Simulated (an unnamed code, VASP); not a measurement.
CdSe: VASP beside the unnamed code

```
Cd Se
1.0
     0.00000    2.85467    2.85467
     2.85467    0.00000    2.85467
     2.85467    2.85467    0.00000
Cd Se
1 1
Direct
  0.00000 0.00000 0.00000
  0.50000 0.50000 0.50000
```

Alike in both runs: task single point; functional PBE0; k mesh 4 × 4 × 4; occupations fermi-dirac, width 0.05 eV; no spin polarisation.

|  | VASP | unnamed code |
| --- | --- | --- |
| version | VASP 6.6.1 | unnamed code |
| potentials or method | VASP PAW PBE potentials, release 64 (Cd, Se) | unnamed-code PAW |
| plane-wave cutoff (eV) | 520 | 420 |
| valence electrons in the cell | 18 | 36 |

```csv
,VASP,unnamed code,unnamed code less VASP
gap on the k mesh at the Fermi level (eV),1.11,1.05,-0.054
least direct gap on the mesh (eV),2.42,2.39,-0.029
pressure (GPa),-0.4,-0.5,-0.12
```

With one functional, cell and mesh, what is left measures potentials, basis and numerics. VASP's potentials hold 18 valence electrons a cell and the unnamed code's 36, so a difference there can come from the potentials and not from the codes.

The k mesh is coarse, so the values compare programs but aren't converged.

Time and hardware:

|  | VASP | unnamed code |
| --- | --- | --- |
| wall time | not given | 8.5 s |
| run on | 1 core | 2 threads |
| processor | Intel Xeon Platinum 8259CL (Skylake/Cascade Lake) | Intel Xeon Platinum 8488C (Sapphire Rapids) |
| launch command | `mpirun -np 1 vasp_std > vasp.out` | `dft run input.yaml --threads 2 --pin off --max-ram 5632MiB --backend cpu --events-out ev --progress --plain --runs-dir out` |

Each run was timed once on a host shared with other jobs, which can slow it. A time includes anything else that the run computed. The unnamed code was a development build. These times show the scale of the cost.
